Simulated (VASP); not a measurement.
# SnGe (an interface model) in VASP: single point with PBEsol

Aim: the single point of SnGe (an interface model) with PBEsol.

Everything below comes from runs of VASP 6.6.1. Logs are shortened: lines on timing, memory, paths and dates and some standing lists are left out, and cuts for length are marked.

### 1 The cell of the first run

The cell holds layers of an interface, 4 atoms: a = 4.013 Å, b = 4.013 Å, c = 6.432 Å, α = 90.00°, β = 90.00°, γ = 90.00°.

### 2 Single point, PBEsol

INCAR reads:

```
SYSTEM = SnGe
  PREC = Accurate
  ENCUT = 410
  EDIFF = 1E-6
  ISMEAR = -1
  SIGMA = 0.05
  LREAL = .False.
  LASPH = .True.
  NELM = 120
  ALGO = Normal
  ISIF = 2
  LWAVE = .False.
  LCHARG = .False.
  GGA = PS
  NBANDS = 36
  GGA_COMPAT = .False.
```

KPOINTS reads:

```
Automatic mesh
0
Gamma
  6 6 4
  0 0 0
```

POSCAR reads:

```
SnGe
1.0
    2.8377960000      2.8377960000      0.0000000000
   -2.8377960000      2.8377960000      0.0000000000
    0.0000000000      0.0000000000      6.4315140000
Ge Sn
2 2
Direct
    0.0000000000      0.0000000000      0.0000000000
    0.5000000000      0.0000000000      0.2206160000
    0.0000000000      0.5000000000      0.7206160000
    0.5000000000      0.5000000000      0.4412330000
```

Potentials or basis: VASP PAW PBE potentials, release 64 (Ge_d, Sn_d).

The run is started by

```sh
$ cat potpaw_PBE.64/Ge_d/POTCAR potpaw_PBE.64/Sn_d/POTCAR > POTCAR
$ mpirun -np 1 vasp_std > vasp.out
```

OUTCAR:

```text
SYSTEM = SnGe
   PREC = Accurate
   ENCUT = 410
   EDIFF = 1E-6
   ISMEAR = -1
   LREAL = .False.
   LASPH = .True.
   NELM = 120
   ISIF = 2
   GGA = PS

 ion  position               nearest neighbor table
   1  0.000  0.000  0.000-   2 2.46   2 2.46   3 2.69   3 2.69
   2  0.500  0.000  0.221-   1 2.46   1 2.46   4 2.46   4 2.46
   3  0.000  0.500  0.721-   4 2.69   4 2.69   1 2.69   1 2.69
   4  0.500  0.500  0.441-   2 2.46   2 2.46   3 2.69   3 2.69

  LATTYP: Found a simple tetragonal cell.
 ALAT       =     4.0132495904
 C/A-ratio  =     1.6025701505

  Lattice vectors:

 A1 = (   2.8377960000,   2.8377960000,   0.0000000000)
 A2 = (  -2.8377960000,   2.8377960000,   0.0000000000)
 A3 = (   0.0000000000,   0.0000000000,   6.4315140000)

Analysis of symmetry for initial positions (statically):
=====================================================================
 Subroutine PRICEL returns:
 Original cell was already a primitive cell.

 Routine SETGRP: Setting up the symmetry group for a
 simple tetragonal supercell.

 Subroutine GETGRP returns: Found  4 space group operations
 (whereof  4 operations were pure point group operations)
 out of a pool of 16 trial point group operations.

The static configuration has the point symmetry C_2v.

Analysis of symmetry for dynamics (positions and initial velocities):
=====================================================================
 Subroutine PRICEL returns:
 Original cell was already a primitive cell.

 Routine SETGRP: Setting up the symmetry group for a
 simple tetragonal supercell.

 Subroutine GETGRP returns: Found  4 space group operations
 (whereof  4 operations were pure point group operations)
 out of a pool of 16 trial point group operations.

The dynamic configuration has the point symmetry C_2v.

 Subroutine INISYM returns: Found  4 space group operations
 (whereof  4 operations are pure point group operations),
 and found     1 'primitive' translations

----------------------------------------------------------------------------------------

                                     Primitive cell

  volume of cell :     103.5871

  direct lattice vectors                    reciprocal lattice vectors
     2.837796000  2.837796000  0.000000000     0.176193074  0.176193074  0.000000000
    -2.837796000  2.837796000  0.000000000    -0.176193074  0.176193074  0.000000000
     0.000000000  0.000000000  6.431514000     0.000000000  0.000000000  0.155484385

  length of vectors
     4.013249590  4.013249590  6.431514000     0.249174635  0.249174635  0.155484385

  position of ions in fractional coordinates (direct lattice)
     0.000000000  0.000000000  0.000000000
     0.500000000  0.000000000  0.220616000
     0.000000000  0.500000000  0.720616000
     0.500000000  0.500000000  0.441233000

  ion indices of the primitive-cell ions
   primitive index   ion index
                 1           1
                 2           2
                 3           3
                 4           4

----------------------------------------------------------------------------------------

 KPOINTS: Automatic mesh

Automatic generation of k-mesh.
 Grid dimensions read from file:
 generate k-points for:    6    6    4

 Generating k-lattice:

  Cartesian coordinates                     Fractional coordinates (reciprocal lattice)
     0.029365512  0.029365512  0.000000000     0.166666667  0.000000000  0.000000000
    -0.029365512  0.029365512  0.000000000     0.000000000  0.166666667  0.000000000
     0.000000000  0.000000000  0.038871096     0.000000000  0.000000000  0.250000000

  Length of vectors
     0.041529106  0.041529106  0.038871096

  Shift w.r.t. Gamma in fractional coordinates (k-lattice)
     0.000000000  0.000000000  0.000000000

 Subroutine IBZKPT returns following result:
 ===========================================

 Found     48 irreducible k-points:

 Following reciprocal coordinates:
            Coordinates               Weight
  0.000000  0.000000  0.000000      1.000000
  0.166667  0.000000  0.000000      2.000000
  0.000000  0.166667  0.000000      2.000000
  0.333333  0.000000  0.000000      2.000000
  0.000000  0.333333  0.000000      2.000000
  0.500000  0.000000  0.000000      1.000000
[... 16 lines left out ...]
  0.000000  0.500000  0.250000      2.000000
  0.166667  0.166667  0.250000      8.000000
 [... further k-points ...]
   k-points           NKPTS =     48   k-points in BZ     NKDIM =     48   number of bands    NBANDS=     36
   number of dos      NEDOS =    301   number of ions     NIONS =      4
   total plane-waves  NPLWV =  32928
   dimension x,y,z NGX =    28 NGY =   28 NGZ =   42
   dimension x,y,z NGXF=    56 NGYF=   56 NGZF=   84
   ions per type =               2   2
   NGX,Y,Z   is equivalent  to a cutoff of  11.60, 11.60, 10.86 a.u.
   NGXF,Y,Z  is equivalent  to a cutoff of  23.20, 23.20, 21.71 a.u.
 SYSTEM =  SnGe
   PREC   = accura    normal or accurate (medium, high low for compatibility)
   ISTART =      0    job   : 0-new  1-cont  2-samecut
   ICHARG =      2    charge: 1-file 2-atom 10-const
   ISPIN  =      1    spin polarized calculation?
   LNONCOLLINEAR =      F non collinear calculations
   LSORBIT =      F    spin-orbit coupling
   LASPH  =      T    aspherical Exc in radial PAW
   ENCUT  =  410.0 eV  30.13 Ry    5.49 a.u.   6.63  6.63 10.62*2*pi/ulx,y,z
   NELM   =    120;   NELMIN=  2; NELMDL= -5     # of ELM steps
   EDIFF  = 0.1E-05   stopping-criterion for ELM
   LREAL  =      F    real-space projection
   EDIFFG = 0.1E-04   stopping-criterion for IOM
   NSW    =      0    number of steps for IOM
   IBRION =     -1    ionic relax: 0-MD 1-quasi-New 2-CG
   NFREE  =      0    steps in history (QN), initial steepest desc. (CG)
   ISIF   =      2    stress and relaxation
   ISYM   =      2    0-nonsym 1-usesym 2-fastsym
   POTIM  = 0.5000    time-step for ionic-motion
   TEBEG  =    0.0;   TEEND  =   0.0 temperature during run
   PSTRESS=    0.0 pullay stress
   NELECT =      56.0000    total number of electrons
   NUPDOWN=      -1.0000    fix difference up-down
   EMIN   =  10.00;   EMAX   =-10.00  energy-range for DOS
   EFERMI =   0.00;   METHOD = LEGACY
   ISMEAR =    -1;   SIGMA  =   0.05  broadening in eV -4-tet -1-fermi 0-gaus
   EFERMI_NEDOS =   21; number of points for ismear=-14 and -15
   IALGO  =     38    algorithm
   IMIX   =      4    mixing-type and parameters
     AMIX     =   0.40;   BMIX     =  1.00
     AMIX_MAG =   1.60;   BMIX_MAG =  1.00
  volume/ion in A,a.u.               =      25.90       174.76
  Fermi-wavevector in a.u.,A,eV,Ry     =   1.333631  2.520197 24.198933  1.778571
  Thomas-Fermi vector in A             =   2.462474
   LORBIT       =      0    0 simple, 1 ext, 2 COOP (PROOUT), +10 PAW based schemes
   GGA     = PS    functional components
   LHFCALC =     F    Hartree Fock is set to
   AEXX    =    0.0000 exact exchange contribution
   IVDW    =     0    specifies the selected vdW correction
   LEPSILON=     F    determine dielectric tensor
   LRPA    =     F    only Hartree local field effects (RPA)
 non-spin polarized calculation
  energy-cutoff  :      410.00
  volume of cell :      103.59
 maximum number of plane-waves:      1971
 NGX is ok and might be reduce to    28
   NGX = 13   NGY = 13   NGZ = 21

 number of electron      55.9999979 magnetization

 Free energy of the ion-electron system (eV)
  ---------------------------------------------------
  ext. energy  EPLUGINS =         0.00000000
  ---------------------------------------------------
  free energy    TOTEN  =       -17.46254205 eV

  energy without entropy =      -17.45556800  energy(sigma->0) =      -17.45905502

 E-fermi :   6.3721     XC(G=0):  -9.9602

 val. band max:        6.3048123066   @ k =   0.3333   0.0000   0.0000
 cond. band min:       6.4026404699   @ k =   0.3333   0.3333   0.0000
 fundamental gap:      0.0978281633
 Fermi energy:         6.3721188225

 k-point     1 :       0.0000    0.0000    0.0000
  band No.  band energies     occupation
      1     -18.7491      2.00000
      2     -18.7230      2.00000
      3     -18.7224      2.00000
      4     -18.6895      2.00000
      5     -18.6768      2.00000
      6     -18.4532      2.00000
[... 28 lines left out ...]
     35      11.7374      0.00000
     36      13.5419      0.00000

 k-point     2 :       0.1667    0.0000    0.0000
  band No.  band energies     occupation
      1     -18.7530      2.00000
      2     -18.7238      2.00000
      3     -18.7225      2.00000
      4     -18.6820      2.00000
      5     -18.6764      2.00000
      6     -18.4516      2.00000
[... 28 lines left out ...]
     35      12.6575      0.00000
     36      13.6464      0.00000

 k-point     3 :       0.0000    0.1667    0.0000
  band No.  band energies     occupation
      1     -18.7494      2.00000
      2     -18.7270      2.00000
      3     -18.7188      2.00000
      4     -18.6878      2.00000
      5     -18.6770      2.00000
      6     -18.4528      2.00000
[... 28 lines left out ...]
     35      12.8369      0.00000
     36      13.6491      0.00000

 k-point     4 :       0.3333    0.0000    0.0000
  band No.  band energies     occupation
      1     -18.7514      2.00000
      2     -18.7263      2.00000
      3     -18.7261      2.00000
      4     -18.6759      2.00000
      5     -18.6743      2.00000
      6     -18.4474      2.00000
[... 28 lines left out ...]
     35      11.9728      0.00000
     36      12.2812      0.00000

 k-point     5 :       0.0000    0.3333    0.0000
  band No.  band energies     occupation
      1     -18.7501      2.00000
      2     -18.7271      2.00000
      3     -18.7185      2.00000
      4     -18.6850      2.00000
      5     -18.6774      2.00000
      6     -18.4517      2.00000
[... 655 lines left out ...]
 k-point    22 :       0.5000    0.0000    0.2500
  band No.  band energies     occupation
      1     -18.7434      2.00000
      2     -18.7336      2.00000
      3     -18.7274      2.00000
      4     -18.6758      2.00000
      5     -18.6737      2.00000
      6     -18.4448      2.00000
[... 28 lines left out ...]
     35      12.1856      0.00000
     36      12.9909      0.00000

 k-point    23 :       0.0000    0.5000    0.2500
  band No.  band energies     occupation
      1     -18.7504      2.00000
      2     -18.7246      2.00000
      3     -18.7206      2.00000
      4     -18.6839      2.00000
      5     -18.6776      2.00000
      6     -18.4512      2.00000
[... 28 lines left out ...]
     35      12.4403      0.00000
     36      12.8608      0.00000

 k-point    24 :       0.1667    0.1667    0.2500
  band No.  band energies     occupation
      1     -18.7533      2.00000
      2     -18.7273      2.00000
      3     -18.7192      2.00000
      4     -18.6802      2.00000
      5     -18.6766      2.00000
      6     -18.4511      2.00000
[... 28 lines left out ...]
     35      11.3692      0.00000
     36      13.0102      0.00000

 [... further k-points ...]

------------------------ aborting loop because EDIFF is reached ----------------------------------------

  FORCE on cell =-STRESS in cart. coord.  units (eV):
  Direction    XX          YY          ZZ          XY          YZ          ZX
  --------------------------------------------------------------------------------------
  -------------------------------------------------------------------------------------
  Total        5.8283375      5.8283375      1.6664590     -0.7405950      0.0000000      0.0000000
  in kB       90.1466758     90.1466758     25.7750582    -11.4547541      0.0000000      0.0000000
  external PRESSURE =      68.6894699 kB  Pullay stress =       0.0000000 kB

 VOLUME and BASIS-vectors are now :
 -----------------------------------------------------------------------------
  energy-cutoff  :      410.00
  volume of cell :      103.59
      direct lattice vectors                 reciprocal lattice vectors
     2.837796000  2.837796000  0.000000000     0.176193074  0.176193074  0.000000000
    -2.837796000  2.837796000  0.000000000    -0.176193074  0.176193074  0.000000000
     0.000000000  0.000000000  6.431514000     0.000000000  0.000000000  0.155484385

 POSITION                                       TOTAL-FORCE (eV/Angst)
 -----------------------------------------------------------------------------------
      0.00000      0.00000      0.00000         0.000000      0.000000     -0.921212
      1.41890      1.41890      1.41889         0.000000      0.000000     -1.672555
     -1.41890      1.41890      4.63465         0.000000      0.000000      1.519049
      0.00000      2.83780      2.83780        -0.000000     -0.000000      1.074719
 -----------------------------------------------------------------------------------
    total drift:                               -0.000000      0.000000     -0.000489

  FREE ENERGIE OF THE ION-ELECTRON SYSTEM (eV)
  ---------------------------------------------------
  free  energy   TOTEN  =       -17.4625420462 eV

  energy  without entropy=      -17.4555680022  energy(sigma->0) =      -17.45905502
```

Wall time 2.4 min (1 thread of Intel Xeon 8259CL, shared host); peak memory 0.24 GiB.

What came out:

| Quantity | Value |
| --- | --- |
| Free energy | -17.4625 eV |
| Pressure | 6.9 GPa |
| Largest force | 1.673 eV/Å |
| Band gap on the k mesh | zero (band 28 reaches 6.78 eV, above the bottom of band 29 at 6.00 eV) |

Forces on the atoms (eV/Å):
```
Ge   0.000  0.000 -0.921
Ge   0.000  0.000 -1.673
Sn   0.000  0.000  1.519
Sn   0.000  0.000  1.075
```

Caveat: the PAW data sets were made with another functional, which shifts forces and pressure a little; spin-orbit coupling is left out, which moves the levels of the heavy elements.
